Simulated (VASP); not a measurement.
## CdI2: single point with r2SCAN

The system is CdI2.

```
Cd I
1.0
     4.24849    0.00000    0.00000
    -2.12424    3.67930    0.00000
     0.00000    0.00000   41.32746
Cd I
6 12
Direct
  0.33333 0.66667 0.25002
  0.00000 0.00000 0.41670
  0.00000 0.00000 0.08334
  0.00000 0.00000 0.58330
  0.00000 0.00000 0.91666
  0.66667 0.33333 0.74998
  0.66667 0.33333 0.37511
  0.33333 0.66667 0.12493
  0.66667 0.33333 0.87507
  0.33333 0.66667 0.95825
  0.66667 0.33333 0.54172
  0.33333 0.66667 0.45828
  0.33333 0.66667 0.79157
  0.66667 0.33333 0.20843
  0.00000 0.00000 0.70840
  0.33333 0.66667 0.62489
  0.00000 0.00000 0.29160
  0.66667 0.33333 0.04175
```

```yaml
Program: VASP 6.6.1
Task: single point
Functional: r2SCAN
Potentials_or_basis: VASP PAW PBE potentials, release 64 (Cd, I)
Cutoff: 550 eV
k_mesh: 12 × 12 × 1
Occupations: gaussian, width 0.01 eV
Spin: no spin polarisation
Dipole_correction: no
Further_INCAR_settings: ALGO = Normal; EDIFF = 1e-06; NBANDS = 93
```

The pressure is 0.9 GPa. The largest force is 0.020 eV/Å. The band gap on the k mesh is 2.70 eV (least direct gap 2.84 eV).

Forces in eV/Å, atoms in the order of the input:
```
Cd   0.000  0.000  0.000
Cd   0.000  0.000 -0.001
Cd   0.000  0.000  0.000
Cd   0.000  0.000  0.001
Cd   0.000  0.000  0.000
Cd   0.000  0.000  0.000
I    0.000  0.000 -0.019
I    0.000  0.000  0.019
I    0.000  0.000 -0.019
I    0.000  0.000  0.019
I    0.000  0.000 -0.019
I    0.000  0.000  0.019
I    0.000  0.000  0.019
I    0.000  0.000 -0.019
I    0.000  0.000 -0.020
I    0.000  0.000  0.019
I    0.000  0.000  0.020
I    0.000  0.000 -0.019
```

Levels at points of the mesh, in eV from the valence-band top:
| k point | band 76 | band 77 | band 78 | band 79 | band 80 | band 81 |
| --- | --- | --- | --- | --- | --- | --- |
| (0.00, 0.00, 0.00) | -0.04 | -0.01 | -0.01 | 3.06 | 3.35 | 3.36 |
| (0.50, 0.00, 0.00) | -0.21 | -0.21 | -0.14 | 2.70 | 2.76 | 2.83 |

Wall time 23 min on 4 MPI ranks on AMD EPYC 9R45 96-Core Processor (Zen 5), on a shared host, peak memory 1.4 GiB a rank.

Caveat: the PAW data sets were made with another functional, which shifts forces and pressure a little; spin-orbit coupling is left out, which moves the levels of the heavy elements. A k mesh can miss the band edges.
